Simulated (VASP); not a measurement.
Input of a VASP 6.6.1 run:

File INCAR:

```
PREC = Accurate
ENCUT = 600
EDIFF = 1E-7
ISMEAR = -1
SIGMA = 0.05
LREAL = False
LASPH = True
NELM = 60
ALGO = Normal
ISIF = 3
LWAVE = False
LCHARG = False
GGA = PS
IBRION = 2
NSW = 60
EDIFFG = -0.01
PSTRESS = 100.0
```

The input KPOINTS:

```
Automatic mesh
0
Gamma
  10 10 8
```

POSCAR

```
AgB2
1.0
    3.0000000000      0.0000000000      0.0000000000
   -1.5000000000      2.5980762114      0.0000000000
    0.0000000000      0.0000000000      3.2400000000
Ag B
1 2
Direct
    0.0000000000      0.0000000000      0.0000000000
    0.6666666667      0.3333333333      0.5000000000
    0.3333333333      0.6666666667      0.5000000000
```

Potentials or basis: VASP PAW PBE potentials, release 64 (Ag, B).

Launch:

```bash
$ cat potpaw_PBE.64/Ag/POTCAR potpaw_PBE.64/B/POTCAR > POTCAR
$ mpirun -np 1 vasp_std > vasp.out
```

Predict the relaxed volume.

9.76 Å³/atom.

What does it give for the band gap on the k mesh?

Zero (an odd number of electrons rules out a gap without spin polarisation).

Stress tensor (GPa, compression positive):
```
10.06  0.00  0.00
 0.00 10.06  0.00
 0.00  0.00  9.96
```

Caveat: the cell is relaxed towards a set pressure, so the run minimises the enthalpy, not the energy; the volume moved by over 15 % at a fixed basis, so the end points are rough; the PAW data sets were made with another functional, which shifts forces and pressure a little; an odd number of electrons without spin polarisation forces a metal; a magnetic or distorted state may lie lower. Zero-point motion and thermal expansion aren't in these numbers.

Run time: the PBEsol cell relaxation behind this (3 atoms in its input) took 90 s on one MPI rank of Intel Xeon 8481C. The host was shared with other jobs, which can slow a run.
